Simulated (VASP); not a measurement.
Write the native input for VASP 6.6.1 that does the following.

| Property | Result |
| --- | --- |
| Task | relaxation of cell and atoms |
| Functional | PBEsol |
| Potentials or basis | VASP PAW PBE potentials, release 64 (Fe, F, I) |
| Cutoff | 700 eV |
| k mesh | 12 × 12 × 1 |
| Occupations | fermi-dirac, width 0.02 eV |
| Spin | no spin polarisation |
| Dipole correction | yes |
| Further INCAR settings | ALGO = Normal; EDIFF = 1e-07; NELMDL = -8; IBRION = 2; EDIFFG = -0.005; NSW = 80; ISIF = 3 |

The structure of FeIF lies in POSCAR:

```
FeIF
1.0
    3.5181735100      0.0000000000      0.0000000000
   -1.7590867550      3.0468276346      0.0000000000
    0.0000000000      0.0000000000     29.5474322416
Fe F I
1 1 1
Direct
    0.3333333333      0.6666666667      0.3058222024
    0.6666666667      0.3333333333      0.3480837514
    0.6666666667      0.3333333333      0.2598790336
```

One way to write it, as run:

INCAR

```
PREC = Accurate
ENCUT = 700
EDIFF = 1E-7
ISMEAR = -1
SIGMA = 0.02
LREAL = False
LASPH = True
NELM = 120
ALGO = Normal
ISIF = 3
LWAVE = False
LCHARG = False
LDIPOL = True
IDIPOL = 3
DIPOL = 0.5 0.5 0.305
GGA = PS
IBRION = 2
NSW = 80
EDIFFG = -0.005
GGA_COMPAT = False
NELMIN = 4
NELMDL = -8
LATTICE_CONSTRAINTS = .TRUE. .TRUE. .FALSE.
```

KPOINTS

```
regular mesh
0
Gamma
  12 12 1
```

Potentials or basis: VASP PAW PBE potentials, release 64 (Fe, F, I).

Launch:

```console
$ cat potpaw_PBE.64/Fe/POTCAR potpaw_PBE.64/F/POTCAR potpaw_PBE.64/I/POTCAR > POTCAR
$ mpirun -np 1 vasp_std > vasp.out
```

Results of the run:

- Relaxed cell: a = 3.452 Å, b = 3.452 Å, c = 29.547 Å, α = 90.00°, β = 90.00°, γ = 120.00°
- Space group after relaxing (to 0.1 Å): P3m1 (No. 156)
- Energy gained by relaxing: 11.5 meV/atom
- Ionic steps: 11
- Band gap on the k mesh: 0.41 eV (least direct gap 0.49 eV)

Caveat: the relaxation moved the vacuum too, so the length across it says nothing of the material; spin-orbit coupling is left out, which moves the levels of the heavy elements; the run has no spin polarisation.

Wall time 13 min on 1 thread of AMD EPYC 9R45 96-Core Processor (Zen 5), on a shared host, peak memory 0.66 GiB.
